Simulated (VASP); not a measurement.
# PbS (Fm-3m) in VASP: further runs, part 2 of 2

VASP 6.6.1. Earlier steps stand in the parts before.

### Step 5. Single point, PBE+D3(BJ) (25.10 Å³/atom)

This run uses another cell than the first one, of 25.10 Å³/atom.

INCAR

```
PREC     = Accurate       # precision mode
ENCUT    = 500            # plane-wave cutoff, eV
EDIFF    = 1E-6           # SCF threshold, eV
ISMEAR   = 0              # smearing method
SIGMA    = 0.03           # smearing width, eV
LREAL    = F              # projectors in reciprocal space
LASPH    = T              # aspherical terms in the spheres
NELM     = 120            # most SCF steps
ALGO     = Normal         # electronic algorithm
ISIF     = 2              # what is computed and relaxed
LWAVE    = F              # write WAVECAR
LCHARG   = F              # write CHGCAR
GGA      = PE             # functional
IVDW     = 12             # dispersion correction
NBANDS   = 17             # bands
GGA_COMPAT= F
```

KPOINTS

```
regular mesh
0
Gamma
  12 12 12
```

POSCAR

```
PbS
1.0
    0.0000000000      2.9278869746      2.9278869746
    2.9278869746      0.0000000000      2.9278869746
    2.9278869746      2.9278869746      0.0000000000
Pb S
1 1
Direct
    0.0000000000      0.0000000000      0.0000000000
    0.5000000000      0.5000000000      0.5000000000
```

Potentials or basis: VASP PAW PBE potentials, release 64 (Pb_d, S).

The run is started by

```sh
cat potpaw_PBE.64/Pb_d/POTCAR potpaw_PBE.64/S/POTCAR > POTCAR
mpirun -np 1 vasp_std > vasp.out
```

OUTCAR:

```text
PREC = Accurate
   ENCUT = 500
   EDIFF = 1E-6
   ISMEAR = 0
   LREAL = F
   LASPH = T
   NELM = 120
   ISIF = 2
   GGA = PE
   IVDW = 12
 IVDW          = 12

 ion  position               nearest neighbor table
   1  0.000  0.000  0.000-   2 2.93   2 2.93   2 2.93   2 2.93   2 2.93   2 2.93
   2  0.500  0.500  0.500-   1 2.93   1 2.93   1 2.93   1 2.93   1 2.93   1 2.93

  LATTYP: Found a face centered cubic cell.
 ALAT       =     5.8557739492

  Lattice vectors:

 A1 = (   0.0000000000,   2.9278869746,   2.9278869746)
 A2 = (   2.9278869746,   0.0000000000,   2.9278869746)
 A3 = (   2.9278869746,   2.9278869746,   0.0000000000)

Analysis of symmetry for initial positions (statically):
=====================================================================
 Subroutine PRICEL returns:
 Original cell was already a primitive cell.

 Routine SETGRP: Setting up the symmetry group for a
 face centered cubic supercell.

 Subroutine GETGRP returns: Found 48 space group operations
 (whereof 48 operations were pure point group operations)
 out of a pool of 48 trial point group operations.

[... 161 lines left out ...]

 E-fermi :   6.4976     XC(G=0):  -9.8648

 val. band max:        6.3912414842   @ k =   0.5000   0.0000   0.0000
 cond. band min:       6.6041857606   @ k =   0.5000   0.0000   0.0000
 fundamental gap:      0.2129442764
 Fermi energy:         6.4975951579

 k-point     1 :       0.0000    0.0000    0.0000
  band No.  band energies     occupation
      1     -10.5516      2.00000
      2     -10.5516      2.00000
      3     -10.5516      2.00000
      4     -10.5362      2.00000
      5     -10.5362      2.00000
      6      -7.6138      2.00000
[... 457 lines left out ...]
      4     -10.5105      2.00000
      5     -10.4980      2.00000
      6      -6.1250      2.00000
[... 9 lines left out ...]
     16      15.8268      0.00000
     17      17.8443      0.00000

 [... further k-points ...]

------------------------ aborting loop because EDIFF is reached ----------------------------------------

 Edisp (eV)   -0.72203

 E8    (eV) :    -0.3248

  FORCE on cell =-STRESS in cart. coord.  units (eV):
  Direction    XX          YY          ZZ          XY          YZ          ZX
  --------------------------------------------------------------------------------------
  -------------------------------------------------------------------------------------
  Total       0.75802     0.75802     0.75802     0.00000    -0.00000    -0.00000
  in kB      24.19349    24.19349    24.19349     0.00000    -0.00000    -0.00000
  external pressure =       24.19 kB  Pullay stress =        0.00 kB

 VOLUME and BASIS-vectors are now :
 -----------------------------------------------------------------------------
  energy-cutoff  :      500.00
  volume of cell :       50.20
      direct lattice vectors                 reciprocal lattice vectors
     0.000000000  2.927886975  2.927886975    -0.170771619  0.170771619  0.170771619
     2.927886975  0.000000000  2.927886975     0.170771619 -0.170771619  0.170771619
     2.927886975  2.927886975  0.000000000     0.170771619  0.170771619 -0.170771619

 POSITION                                       TOTAL-FORCE (eV/Angst)
 -----------------------------------------------------------------------------------
      0.00000      0.00000      0.00000         0.000000     -0.000000     -0.000000
      2.92789      2.92789      2.92789        -0.000000      0.000000      0.000000
 -----------------------------------------------------------------------------------
    total drift:                               -0.000000      0.000000      0.000000

  FREE ENERGIE OF THE ION-ELECTRON SYSTEM (eV)
  ---------------------------------------------------
  free  energy   TOTEN  =        -9.4344042307 eV

  energy  without entropy=       -9.4344042305  energy(sigma->0) =       -9.43440423
```

Run time: 56 s. Hardware: 1 thread of Intel Xeon 8481C, shared host; peak memory 0.21 GiB.

Results:

```
Free energy                : -9.4344 eV
Pressure                   : 2.4 GPa
Band gap on the k mesh     : 0.21 eV
Dispersion energy per atom : -0.361 eV
```

Levels at points of the mesh, in eV from the valence-band top:
```tsv
k point	band 7	band 8	band 9	band 10	band 11	band 12	band 13	band 14
(0.00, 0.00, 0.00)	-6.01	-2.42	-2.42	-2.42	5.28	5.28	5.28	6.58
(0.50, 0.00, 0.00)	-9.14	-2.00	-2.00	0.00	0.21	1.82	1.82	8.66
(0.50, 0.50, 0.00)	-7.31	-5.59	-3.75	-3.75	3.64	5.66	5.78	5.78
```

Caveat: spin-orbit coupling is left out, which moves the levels of the heavy elements.

### Step 6. The runs side by side

| cell | gap on the mesh (eV) | pressure (GPa) |
| --- | --- | --- |
| a = 4.266 Å, angles 60.0°, 2 atoms | 0.54 | -2.6 |
| a = 3.976 Å, angles 60.0°, 2 atoms | 0.38 | 12.9 |
| a = 4.097 Å, angles 60.0°, 2 atoms | 0.08 | 4.7 |
| a = 4.141 Å, angles 60.0°, 2 atoms | 0.21 | 2.4 |

Alike in all rows: task single point; level PBE+D3(BJ); potentials or basis VASP PAW PBE potentials, release 64 (Pb_d, S); no spin polarisation; k mesh 12 × 12 × 12; cutoff (eV) 500; smearing gaussian 0.03 eV.

Caveats: spin-orbit coupling is left out, which moves the levels of the heavy elements; the cell stands under pressure (at least some runs).

Total energies depend on the potentials used, so only differences within one code and one set of settings carry meaning.
